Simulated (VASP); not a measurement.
Here is a VASP 6.6.1 calculation.

The input INCAR:

```
ALGO = Normal ; EDIFF = 1E-6
EDIFFG = -0.005 ; ENCUT = 600
IBRION = 2 ; ISIF = 3
ISMEAR = -1 ; LASPH = True
LCHARG = False ; LREAL = False
LWAVE = False ; NELM = 100
NSW = 60 ; PREC = Accurate
SIGMA = 0.08
```

KPOINTS

```
k-points
0
Gamma
  19 19 19
```

The input POSCAR:

```
Al
1.0
    0.0000000000      1.9915896829      1.9915896829
    1.9915896829      0.0000000000      1.9915896829
    1.9915896829      1.9915896829      0.0000000000
Al
1
Direct
    0.0000000000      0.0000000000      0.0000000000
```

Potentials or basis: VASP PAW LDA potentials, release 64 (Al).

Command:

```bash
$ cat potpaw_LDA.64/Al/POTCAR > POTCAR
$ mpirun -np 1 vasp_std > vasp.out
```

Problem. What does it give for the space group after relaxing (to 0.1 Å)?

Solution. Fm-3m (No. 225).

Problem. What does it give for the band gap on the k mesh?

Solution. Zero (an odd number of electrons rules out a gap without spin polarisation).

Final structure:
```xyz
1
Lattice="0.0000 1.9925 1.9925 1.9925 0.0000 1.9925 1.9925 1.9925 0.0000" Properties=species:S:1:pos:R:3 pbc="T T T"
Al    1.9925    3.9850    1.9925
```

The LDA cell relaxation behind this took 8.2 s of wall time on one MPI rank of AMD EPYC 9R45 (Zen 5). The host was shared, so the time is rough.
